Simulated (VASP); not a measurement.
# AlRu (Pm-3m) in VASP: single point with r2SCAN+rVV10

Aim: the single point of AlRu with r2SCAN+rVV10.

All numbers are computed with VASP 6.6.1; they aren't measurements. Logs are shortened: lines on timing, memory, paths and dates and some standing lists are left out, and cuts for length are marked.

### Step 1. The cell of the first run

The structure is cubic, space group Pm-3m (No. 221). Conventional cell: a = 2.976 Å, b = 2.976 Å, c = 2.976 Å, α = 90.00°, β = 90.00°, γ = 90.00°. Within 3.4 Å of Ru (site symmetry m-3m) lie 8 Al at 2.58 Å and 6 Ru at 2.98 Å. Al (site symmetry m-3m) has 8 Ru at 2.58 Å and 6 Al at 2.98 Å within 3.4 Å.

### Step 2. Single point, r2SCAN+rVV10

Contents of POSCAR:

```
AlRu
1.0
    2.9764523386      0.0000000000      0.0000000000
    0.0000000000      2.9764523386      0.0000000000
    0.0000000000      0.0000000000      2.9764523386
Ru Al
1 1
Direct
    0.0000000000      0.0000000000      0.0000000000
    0.5000000000      0.5000000000      0.5000000000
```

Contents of INCAR.step1:

```
PREC = Accurate
ENCUT = 550
ISMEAR = 0
SIGMA = 0.1
LREAL = F
LASPH = T
NELM = 120
NBANDS = 16
GGA = PE
ALGO = Normal
EDIFF = 1E-5
LWAVE = T
LCHARG = F
GGA_COMPAT = F
```

Contents of INCAR.step2:

```
PREC = Accurate
ENCUT = 550
EDIFF = 1E-6
ISMEAR = 0
SIGMA = 0.1
LREAL = F
LASPH = T
NELM = 120
ALGO = Normal
ISIF = 2
LWAVE = F
LCHARG = F
METAGGA = R2SCAN
LMIXTAU = T
LUSE_VDW = T
IVDW_NL = 2
BPARAM = 11.95
CPARAM = 0.0093
NBANDS = 16
ISTART = 1
GGA_COMPAT = F
```

Contents of KPOINTS:

```
regular mesh
0
Gamma
  14 14 14
```

Potentials or basis: VASP PAW PBE potentials, release 64 (Ru_pv, Al).

The run is started by

```bash
cat potpaw_PBE.64/Ru_pv/POTCAR potpaw_PBE.64/Al/POTCAR > POTCAR
cp INCAR.step1 INCAR
mpirun -np 1 vasp_std > vasp.out
cp INCAR.step2 INCAR
mpirun -np 1 vasp_std > vasp.out
```

OUTCAR:

```text
PREC = Accurate
   ENCUT = 550
   EDIFF = 1E-6
   ISMEAR = 0
   LREAL = F
   LASPH = T
   NELM = 120
   ISIF = 2
   METAGGA = R2SCAN
   IVDW_NL = 2
   BPARAM = 11.95
   ISTART = 1

 ion  position               nearest neighbor table
   1  0.000  0.000  0.000-   2 2.58   2 2.58   2 2.58   2 2.58   2 2.58   2 2.58   2 2.58   2 2.58

   2  0.500  0.500  0.500-   1 2.58   1 2.58   1 2.58   1 2.58   1 2.58   1 2.58   1 2.58   1 2.58

  LATTYP: Found a simple cubic cell.
 ALAT       =     2.9764523386

  Lattice vectors:

 A1 = (   2.9764523386,   0.0000000000,   0.0000000000)
 A2 = (   0.0000000000,   2.9764523386,   0.0000000000)
 A3 = (   0.0000000000,   0.0000000000,   2.9764523386)

Analysis of symmetry for initial positions (statically):
=====================================================================
 Subroutine PRICEL returns:
 Original cell was already a primitive cell.

 Routine SETGRP: Setting up the symmetry group for a
 simple cubic supercell.

 Subroutine GETGRP returns: Found 48 space group operations
 (whereof 48 operations were pure point group operations)
 out of a pool of 48 trial point group operations.

The static configuration has the point symmetry O_h .

Analysis of symmetry for dynamics (positions and initial velocities):
=====================================================================
 Subroutine PRICEL returns:
 Original cell was already a primitive cell.

 Routine SETGRP: Setting up the symmetry group for a
 simple cubic supercell.

 Subroutine GETGRP returns: Found 48 space group operations
 (whereof 48 operations were pure point group operations)
 out of a pool of 48 trial point group operations.

The dynamic configuration has the point symmetry O_h .

 Subroutine INISYM returns: Found 48 space group operations
 (whereof 48 operations are pure point group operations),
 and found     1 'primitive' translations

----------------------------------------------------------------------------------------

                                     Primitive cell

  volume of cell :      26.3692

  direct lattice vectors                    reciprocal lattice vectors
     2.976452339  0.000000000  0.000000000     0.335970439  0.000000000  0.000000000
     0.000000000  2.976452339  0.000000000     0.000000000  0.335970439  0.000000000
     0.000000000  0.000000000  2.976452339     0.000000000  0.000000000  0.335970439

  length of vectors
     2.976452339  2.976452339  2.976452339     0.335970439  0.335970439  0.335970439

  position of ions in fractional coordinates (direct lattice)
     0.000000000  0.000000000  0.000000000
     0.500000000  0.500000000  0.500000000

  ion indices of the primitive-cell ions
   primitive index   ion index
                 1           1
                 2           2

----------------------------------------------------------------------------------------

 KPOINTS: regular mesh

Automatic generation of k-mesh.
 Grid dimensions read from file:
 generate k-points for:   14   14   14

 Generating k-lattice:

  Cartesian coordinates                     Fractional coordinates (reciprocal lattice)
     0.023997889  0.000000000  0.000000000     0.071428571  0.000000000  0.000000000
     0.000000000  0.023997889  0.000000000     0.000000000  0.071428571  0.000000000
     0.000000000  0.000000000  0.023997889     0.000000000  0.000000000  0.071428571

  Length of vectors
     0.023997889  0.023997889  0.023997889

  Shift w.r.t. Gamma in fractional coordinates (k-lattice)
     0.000000000  0.000000000  0.000000000

 Subroutine IBZKPT returns following result:
 ===========================================

 Found    120 irreducible k-points:

 Following reciprocal coordinates:
            Coordinates               Weight
  0.000000  0.000000  0.000000      1.000000
  0.071429  0.000000  0.000000      6.000000
  0.142857  0.000000  0.000000      6.000000
  0.214286  0.000000  0.000000      6.000000
  0.285714  0.000000  0.000000      6.000000
  0.357143  0.000000  0.000000      6.000000
[... 16 lines left out ...]
  0.285714  0.214286  0.000000     24.000000
  0.357143  0.214286  0.000000     24.000000
 [... further k-points ...]
   k-points           NKPTS =    120   k-points in BZ     NKDIM =    120   number of bands    NBANDS=     16
   number of dos      NEDOS =    301   number of ions     NIONS =      2
   total plane-waves  NPLWV =  13824
   dimension x,y,z NGX =    24 NGY =   24 NGZ =   24
   dimension x,y,z NGXF=    48 NGYF=   48 NGZF=   48
   ions per type =               1   1
   NGX,Y,Z   is equivalent  to a cutoff of  13.40, 13.40, 13.40 a.u.
   NGXF,Y,Z  is equivalent  to a cutoff of  26.81, 26.81, 26.81 a.u.
 SYSTEM =  unknown system
   PREC   = accura    normal or accurate (medium, high low for compatibility)
   ISTART =      1    job   : 0-new  1-cont  2-samecut
   ICHARG =      0    charge: 1-file 2-atom 10-const
   ISPIN  =      1    spin polarized calculation?
   LNONCOLLINEAR =      F non collinear calculations
   LSORBIT =      F    spin-orbit coupling
   LASPH  =      T    aspherical Exc in radial PAW
   ENCUT  =  550.0 eV  40.42 Ry    6.36 a.u.   5.69  5.69  5.69*2*pi/ulx,y,z
   NELM   =    120;   NELMIN=  2; NELMDL=  0     # of ELM steps
   EDIFF  = 0.1E-05   stopping-criterion for ELM
   LREAL  =      F    real-space projection
[... 7 lines left out ...]
   TEBEG  =    0.0;   TEEND  =   0.0 temperature during run
   PSTRESS=    0.0 pullay stress
   NELECT =      17.0000    total number of electrons
   NUPDOWN=      -1.0000    fix difference up-down
   EMIN   =  10.00;   EMAX   =-10.00  energy-range for DOS
   EFERMI =   0.00;   METHOD = LEGACY
   ISMEAR =     0;   SIGMA  =   0.10  broadening in eV -4-tet -1-fermi 0-gaus
   EFERMI_NEDOS =   21; number of points for ismear=-14 and -15
   IALGO  =     38    algorithm
   IMIX   =      4    mixing-type and parameters
     AMIX     =   0.40;   BMIX     =  1.00
     AMIX_MAG =   1.60;   BMIX_MAG =  1.00
  volume/ion in A,a.u.               =      13.18        88.97
  Fermi-wavevector in a.u.,A,eV,Ry     =   1.414248  2.672541 27.212973  2.000097
  Thomas-Fermi vector in A             =   2.535810
   LORBIT       =      0    0 simple, 1 ext, 2 COOP (PROOUT), +10 PAW based schemes
   METAGGA = R2SCAN    functional components
   LHFCALC =     F    Hartree Fock is set to
   AEXX    =    0.0000 exact exchange contribution
   IVDW_NL    =     2    kernel type
   BPARAM     =11.9500
   IVDW    =     0    specifies the selected vdW correction
   LEPSILON=     F    determine dielectric tensor
   LRPA    =     F    only Hartree local field effects (RPA)
 non-spin polarized calculation
 Gauss-broadening in eV      SIGMA  =   0.10
  energy-cutoff  :      550.00
  volume of cell :       26.37
 maximum number of plane-waves:       804
 NGX is ok and might be reduce to    24

 number of electron      16.9999996 magnetization

 Free energy of the ion-electron system (eV)
  ---------------------------------------------------
  ext. energy  EPLUGINS =         0.00000000
  ---------------------------------------------------
  free energy    TOTEN  =       -33.27703804 eV

  energy without entropy =      -33.26753554  energy(sigma->0) =      -33.27228679

 E-fermi :  10.7752     XC(G=0): -13.7197

 val. band max:       10.7713522547   @ k =   0.4286   0.3571   0.3571
 cond. band min:      10.7957258369   @ k =   0.5000   0.3571   0.3571
 fundamental gap:      0.0243735822
 Fermi energy:        10.7751844978

 k-point     1 :       0.0000    0.0000    0.0000
  band No.  band energies     occupation
      1     -32.2994      2.00000
      2     -32.2994      2.00000
      3     -32.2994      2.00000
      4       0.4978      2.00000
      5       7.0021      2.00000
      6       7.0021      2.00000
[... 8 lines left out ...]
     15      22.3324      0.00000
     16      27.5413      0.00000

 k-point     2 :       0.0714    0.0000    0.0000
  band No.  band energies     occupation
      1     -32.3117      2.00000
      2     -32.2983      2.00000
      3     -32.2983      2.00000
      4       0.6032      2.00000
      5       7.0376      2.00000
      6       7.0406      2.00000
[... 8 lines left out ...]
     15      22.7632      0.00000
     16      27.8505      0.00000

 k-point     3 :       0.1429    0.0000    0.0000
  band No.  band energies     occupation
      1     -32.3462      2.00000
      2     -32.2954      2.00000
      3     -32.2954      2.00000
      4       0.9143      2.00000
      5       7.1146      2.00000
      6       7.1510      2.00000
[... 8 lines left out ...]
     15      23.5662      0.00000
     16      28.8145      0.00000

 k-point     4 :       0.2143    0.0000    0.0000
  band No.  band energies     occupation
      1     -32.3957      2.00000
      2     -32.2911      2.00000
      3     -32.2911      2.00000
      4       1.4163      2.00000
      5       7.1409      2.00000
      6       7.3184      2.00000
[... 8 lines left out ...]
     15      24.2347      0.00000
     16      29.0256      0.00000

 k-point     5 :       0.2857    0.0000    0.0000
  band No.  band energies     occupation
      1     -32.4503      2.00000
      2     -32.2864      2.00000
      3     -32.2864      2.00000
      4       2.0860      2.00000
      5       6.9719      2.00000
      6       7.5165      2.00000
[... 8 lines left out ...]
     15      24.6900      0.00000
     16      27.6793      0.00000

 k-point     6 :       0.3571    0.0000    0.0000
  band No.  band energies     occupation
      1     -32.4991      2.00000
      2     -32.2821      2.00000
      3     -32.2821      2.00000
      4       2.8922      2.00000
      5       6.4946      2.00000
      6       7.7079      2.00000
[... 8 lines left out ...]
     15      24.9740      0.00000
     16      26.3690      0.00000

 k-point     7 :       0.4286    0.0000    0.0000
  band No.  band energies     occupation
      1     -32.5327      2.00000
      2     -32.2792      2.00000
      3     -32.2792      2.00000
      4       3.7883      2.00000
      5       5.7431      2.00000
      6       7.8489      2.00000
[... 8 lines left out ...]
     15      25.1144      0.00000
     16      25.2055      0.00000

 k-point     8 :       0.5000    0.0000    0.0000
  band No.  band energies     occupation
      1     -32.5446      2.00000
      2     -32.2781      2.00000
      3     -32.2781      2.00000
      4       4.5236      2.00000
      5       5.0426      2.00000
      6       7.9010      2.00000
[... 8 lines left out ...]
     15      24.5968      0.00000
     16      24.5968      0.00000

 k-point     9 :       0.0714    0.0714    0.0000
  band No.  band energies     occupation
      1     -32.3113      2.00000
      2     -32.3100      2.00000
      3     -32.2973      2.00000
      4       0.7078      2.00000
      5       7.0756      2.00000
      6       7.0781      2.00000
[... 8 lines left out ...]
     15      22.9135      0.00000
     16      28.1355      0.00000
[... 172 lines left out ...]
 k-point    19 :       0.3571    0.1429    0.0000
  band No.  band energies     occupation
      1     -32.4934      2.00000
      2     -32.3271      2.00000
      3     -32.2781      2.00000
      4       3.2093      2.00000
      5       6.5618      2.00000
      6       7.8831      2.00000
[... 8 lines left out ...]
     15      24.9161      0.00000
     16      26.1886      0.00000

 k-point    20 :       0.4286    0.1429    0.0000
  band No.  band energies     occupation
      1     -32.5267      2.00000
      2     -32.3239      2.00000
      3     -32.2751      2.00000
      4       4.0632      2.00000
      5       5.8158      2.00000
      6       8.0554      2.00000
[... 8 lines left out ...]
     15      23.7367      0.00000
     16      24.9996      0.00000

 k-point    21 :       0.5000    0.1429    0.0000
  band No.  band energies     occupation
      1     -32.5385      2.00000
      2     -32.3227      2.00000
      3     -32.2740      2.00000
      4       4.9355      2.00000
      5       4.9723      2.00000
      6       8.1274      2.00000
[... 8 lines left out ...]
     15      23.4757      0.00000
     16      24.1344      0.00000

 k-point    22 :       0.2143    0.2143    0.0000
  band No.  band energies     occupation
      1     -32.3887      2.00000
      2     -32.3827      2.00000
      3     -32.2828      2.00000
      4       2.2572      2.00000
      5       7.2917      2.00000
      6       7.6635      2.00000
[... 8 lines left out ...]
     15      26.2516      0.00000
     16      26.6400      0.00000

 k-point    23 :       0.2857    0.2143    0.0000
  band No.  band energies     occupation
      1     -32.4395      2.00000
      2     -32.3798      2.00000
      3     -32.2780      2.00000
      4       2.8541      2.00000
      5       7.0767      2.00000
      6       7.8806      2.00000
[... 8 lines left out ...]
     15      25.4870      0.00000
     16      27.1442      0.00000

 k-point    24 :       0.3571    0.2143    0.0000
  band No.  band energies     occupation
      1     -32.4873      2.00000
      2     -32.3748      2.00000
      3     -32.2737      2.00000
      4       3.5515      2.00000
      5       6.5977      2.00000
      6       8.1011      2.00000
[... 8 lines left out ...]
     15      24.3203      0.00000
     16      26.1160      0.00000

 [... further k-points ...]
[... 5 lines left out ...]
  --------------------------------------------------------------------------------------
  -------------------------------------------------------------------------------------
  Total        0.0585645      0.0585645      0.0585645      0.0000000      0.0000000      0.0000000
  in kB        3.5583488      3.5583488      3.5583488      0.0000000      0.0000000      0.0000000
  external PRESSURE =       3.5583488 kB  Pullay stress =       0.0000000 kB

 VOLUME and BASIS-vectors are now :
 -----------------------------------------------------------------------------
  energy-cutoff  :      550.00
  volume of cell :       26.37
      direct lattice vectors                 reciprocal lattice vectors
     2.976452339  0.000000000  0.000000000     0.335970439  0.000000000  0.000000000
     0.000000000  2.976452339  0.000000000     0.000000000  0.335970439  0.000000000
     0.000000000  0.000000000  2.976452339     0.000000000  0.000000000  0.335970439

 POSITION                                       TOTAL-FORCE (eV/Angst)
 -----------------------------------------------------------------------------------
      0.00000      0.00000      0.00000         0.000000      0.000000      0.000000
      1.48823      1.48823      1.48823         0.000000      0.000000      0.000000
 -----------------------------------------------------------------------------------
    total drift:                                0.000000      0.000000      0.000000

  FREE ENERGIE OF THE ION-ELECTRON SYSTEM (eV)
  ---------------------------------------------------
  free  energy   TOTEN  =       -33.2770380429 eV

  energy  without entropy=      -33.2675355372  energy(sigma->0) =      -33.27228679
```

Wall time 3.2 min (1 thread of Intel Xeon 8481C, shared host); peak memory 0.25 GiB.

Results:

* Free energy: -33.2770 eV
* Pressure: 0.4 GPa
* Band gap on the k mesh: zero (an odd number of electrons rules out a gap without spin polarisation)

Caveat: the PAW data sets were made with another functional, which shifts forces and pressure a little.

The gap in the log of VASP goes by the Fermi energy; the results here count the filled bands.